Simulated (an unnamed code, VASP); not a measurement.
# ZnS in VASP and in the unnamed code

```xyz
8
Lattice="3.8227 0.0000 0.0000 -1.9114 3.3106 0.0000 0.0000 0.0000 12.5200" Properties=species:S:1:pos:R:3 pbc="T T T"
Zn    0.0000    0.0000    0.0000
Zn    0.0000    0.0000    6.2600
Zn    0.0000    2.2070    3.3550
Zn    1.9114    1.1035    9.3900
S     0.0000    0.0000    2.3475
S     0.0000    0.0000    8.6075
S     0.0000    2.2070    5.4775
S     1.9114    1.1035   11.7375
```

Alike in both runs: task single point; functional r2SCAN; k mesh 6 × 6 × 2; occupations gaussian, width 0.05 eV; no spin polarisation.

|  | VASP | unnamed code |
| --- | --- | --- |
| version | VASP 6.6.1 | unnamed code |
| potentials or method | VASP PAW PBE potentials, release 64 (Zn, S) | scalar-relativistic, plane waves, PAW |
| plane-wave cutoff (eV) | 520 | 500 |
| valence electrons in the cell | 72 | 72 |

```tsv
	VASP	unnamed code	unnamed code less VASP
gap on the k mesh at the Fermi level (eV)	2.38	2.38	-0.001
least direct gap on the mesh (eV)	2.38	2.38	-0.001
pressure (GPa)	-0.3	-0.4	-0.05
traceless stress, the component that is largest in VASP (GPa)	2.11	2.04	-0.068
rms of the force components (eV/Å)	0.698	0.691	-0.0070
```

VASP's potentials were made for PBE, not for r2SCAN. Atom by atom the forces differ by 0.010 eV/Å (rms over components). The functional is the same, so the differences come from potentials, cutoffs and numerics.

Run times:

|  | VASP | unnamed code |
| --- | --- | --- |
| wall time | not given | 10 s |
| run on | 1 core | 2 threads |
| processor | Intel Xeon Platinum 8488C (Sapphire Rapids) | Arm Neoverse V2 |
| launch command | `mpirun -np 1 vasp_std > vasp.out` | `dft run input.yaml --threads 2 --pin off --max-ram 5120MiB --backend cpu --events-out ev --progress --plain --runs-dir out` |

Each time is that of a single run on a shared host, so it is rough. A time includes anything else that the run computed. The unnamed code was a development build. These times show the scale of the cost.
